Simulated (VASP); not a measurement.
Crystal: ScAl2.

```xyz
6
Lattice="0.0000 3.7777 3.7777 3.7777 0.0000 3.7777 3.7777 3.7777 0.0000" Properties=species:S:1:pos:R:3 pbc="T T T"
Sc    3.7777    3.7777    3.7777
Sc    5.6665    5.6665    5.6665
Al    0.9444    0.9444    0.9444
Al    0.9444    2.8332    2.8332
Al    2.8332    0.9444    2.8332
Al    2.8332    2.8332    0.9444
```

```yaml
Program: VASP 6.6.1
Task: relaxation of volume and atoms at fixed shape
Functional: LDA
Potentials_or_basis: VASP PAW LDA potentials, release 64 (Sc_sv, Al)
Cutoff: 500 eV
k_mesh: 5 × 5 × 5
Occupations: fermi-dirac, width 0.05 eV
Spin: no spin polarisation
```

At the start: pressure -3.6 GPa; volume 17.97 Å³/atom.

Task: Where does the relaxation end?

Result: Over 3 steps the energy falls by 8.2 meV/atom and the volume is 17.26 Å³/atom (-3.9 %); space group Fd-3m (No. 227, to 0.1 Å) before and after.

Step by step:
| step | energy change (eV) | largest force (eV/Å) | pressure (GPa) | volume (Å³) |
| --- | --- | --- | --- | --- |
| 1 | 0.0000 | 0.0000 | -3.62 | 107.82 |
| 2 | -0.0375 | 0.0000 | 1.96 | 101.61 |
| 3 | -0.0494 | 0.0000 | 0.00 | 103.59 |

Final structure:
```xyz
6
Lattice="0.0000 3.7276 3.7276 3.7276 0.0000 3.7276 3.7276 3.7276 0.0000" Properties=species:S:1:pos:R:3 pbc="T T T"
Sc    3.7276    3.7276    3.7276
Sc    5.5913    5.5913    5.5913
Al    0.9319    0.9319    0.9319
Al    0.9319    2.7957    2.7957
Al    2.7957    0.9319    2.7957
Al    2.7957    2.7957    0.9319
```

Run time: the LDA cell relaxation behind this (6 atoms in its input) needed 36 s (wall time) on one MPI rank of Intel Xeon 8481C. The command was `mpirun -np 1 vasp_std > vasp.out`. The host was shared with other jobs.
